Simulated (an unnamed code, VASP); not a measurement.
Two plane-wave programs on K

The input POSCAR:

```
K
1.0
    4.4501714891      0.0000000000      0.0000000000
    0.0000000000      4.4501714891      0.0000000000
    0.0000000000      0.0000000000      3.6126492149
K
1
Direct
    0.0000000000      0.0000000000      0.0000000000
```

INCAR.step1

```
SYSTEM = K
PREC = Accurate ; ENCUT = 520
ISMEAR = 0 ; SIGMA = 0.15
LREAL = .FALSE. ; LASPH = .TRUE.
NELM = 60 ; NBANDS = 10
GGA = PE ; ALGO = Normal
EDIFF = 1E-4 ; LWAVE = .TRUE.
LCHARG = .FALSE.
```

The input INCAR.step2:

```
SYSTEM = K
PREC = Accurate ; ENCUT = 520
EDIFF = 1E-6 ; ISMEAR = 0
SIGMA = 0.15 ; LREAL = .FALSE.
LASPH = .TRUE. ; NELM = 60
ALGO = Normal ; ISIF = 2
LWAVE = .FALSE. ; LCHARG = .FALSE.
METAGGA = R2SCAN ; LMIXTAU = .TRUE.
NBANDS = 10 ; ISTART = 1
```

Contents of KPOINTS:

```
regular mesh
0
G
  12 12 12
  0 0 0
```

Input for the unnamed code:

```yaml
crystal:
  lattice:
    - [4.4501714891, 0.0, 0.0]
    - [0.0, 4.4501714891, 0.0]
    - [0.0, 0.0, 3.6126492149]
  atoms:
    - { symbol: K, position: [0.0, 0.0, 0.0] }
basis:
  ecutwfc: 500
kpoints:
  mp_grid: { grid: [12, 12, 12] }
hamiltonian:
  xc: r2scan
scf:
  occupations: { method: gaussian, width: 0.15 }
output:
  forces: true
  stress: true
  eigenvalues: true
```

Alike in both runs: task single point; functional r2SCAN; k mesh 12 × 12 × 12; occupations gaussian, width 0.15 eV; no spin polarisation.

|  | VASP | unnamed code |
| --- | --- | --- |
| version | VASP 6.6.1 | unnamed code |
| potentials or method | VASP PAW PBE potentials, release 64 (K_sv) | scalar-relativistic, plane waves, PAW |
| plane-wave cutoff (eV) | 520 | 500 |
| valence electrons in the cell | 9 | 9 |

```tsv
	VASP	unnamed code	unnamed code less VASP
gap on the k mesh at the Fermi level (eV)	none	none	-
pressure (GPa)	0.5	0.5	+0.02
traceless stress, the component that is largest in VASP (GPa)	1.74	1.73	-0.006
```

VASP's potentials were made for PBE, not for r2SCAN. A gap of «none» marks a metal or a gap that the smearing closes. With one functional, cell and mesh, what is left measures potentials, basis and numerics.

Cost of the runs:

|  | unnamed code | VASP |
| --- | --- | --- |
| wall time | 4.3 s | not given |
| run on | 1 thread | 1 core |
| processor | AMD EPYC 9R45 (Zen 5) | AMD EPYC 9R45 (Zen 5) |
| launch command | `dft run input.yaml --threads 1 --pin off --max-ram 2048MiB --backend cpu --events-out ev --progress --plain --runs-dir out` | `mpirun -np 1 vasp_std > vasp.out` |

Each time is that of a single run on a shared host, so it is rough. A time includes anything else that the run computed. The unnamed code was a development build. These times show the scale of the cost.
